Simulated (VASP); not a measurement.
A run of VASP 6.6.1 is set up as follows.

Contents of INCAR:

```
PREC = Accurate
ENCUT = 690
EDIFF = 1E-6
ISMEAR = -1
SIGMA = 0.13605693000000002
LREAL = False
LASPH = True
NELM = 300
ALGO = All
ISIF = 2
LWAVE = False
LCHARG = True
GGA = PS
LVHAR = True
NBANDS = 15
GGA_COMPAT = False
LMAXMIX = 6
ISEARCH = 1
KPAR = 4
```

Contents of KPOINTS:

```
Automatic mesh
0
Gamma
  12 12 12
```

POSCAR

```
Gd
1.0
    2.6228266213      0.0000000000      0.0000000000
    0.0000000000      2.6228266213      0.0000000000
    0.0000000000      0.0000000000      2.6228266213
Gd
1
Direct
    0.0000000000      0.0000000000      0.0000000000
```

Potentials or basis: VASP PAW PBE potentials, release 64 (Gd).

Run with:

```sh
$ cat potpaw_PBE.64/Gd/POTCAR > POTCAR
$ mpirun -np 4 vasp_std > vasp.out
```

(1) What does it give for the pressure?

(2) Predict the band gap on the k mesh.

Answers

(1) 0.9 GPa.

(2) zero (bands 9 and 10 overlap by 0.40 eV).

Caveat: the PAW data sets were made with another functional, which shifts forces and pressure a little; spin-orbit coupling is left out, which moves the levels of the heavy elements; the run has no spin polarisation; semilocal functionals describe open f shells poorly, which spoils levels, moments and volumes.

Run time: the PBEsol single point behind this took 80 s of wall time on 4 MPI ranks of Intel Xeon Platinum 8259CL (Skylake/Cascade Lake). The host was shared with other jobs.
